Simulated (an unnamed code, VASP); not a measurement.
One calculation of Al4SbP3, two programs

```
P Al Sb
1.0
     4.05997    0.00000    0.00000
     0.00000    4.05997    0.00000
     0.00000    0.00000   11.45963
P Al Sb
3 4 1
Direct
  0.00000 0.00000 0.23479
  0.50000 0.50000 0.00000
  0.00000 0.00000 0.76521
  0.00000 0.50000 0.11725
  0.50000 0.00000 0.88275
  0.00000 0.50000 0.64740
  0.50000 0.00000 0.35260
  0.50000 0.50000 0.50000
```

Alike in both runs: task single point; functional PBE; k mesh 6 × 6 × 2; no spin polarisation.

```csv
,VASP,unnamed code
version,VASP 6.6.1,unnamed code
potentials or method,"VASP PAW PBE potentials, release 64 (P, Al, Sb)","plane waves, PAW"
plane-wave cutoff (eV),520,420
occupations,"gaussian, width 0.01 eV",fixed
valence electrons in the cell,32,42
```

```tsv
	VASP	unnamed code	unnamed code less VASP
gap on the k mesh at the Fermi level (eV)	0.80	0.80	+0.004
pressure (GPa)	-2.0	-2.0	-0.03
rms of the force components (eV/Å)	0.003	0.010	+0.0074
```

VASP's potentials hold 32 valence electrons a cell and the unnamed code's 42, so a difference there can come from the potentials and not from the codes.

Neither program's run includes spin-orbit coupling.

Time and hardware:

|  | VASP | unnamed code |
| --- | --- | --- |
| wall time | not given | 5.2 s |
| run on | 1 core | 2 threads |
| processor | Intel Xeon Platinum 8259CL (Skylake/Cascade Lake) | Arm Neoverse V2 |
| launch command | `mpirun -np 1 vasp_std > vasp.out` | `dft run input.yaml --threads 2 --pin off --max-ram 3686MiB --backend cpu --events-out ev --progress --plain --runs-dir out` |

Each time is that of a single run on a shared host, so it is rough. A time includes anything else that the run computed. The unnamed code was a development build. These times show the scale of the cost.
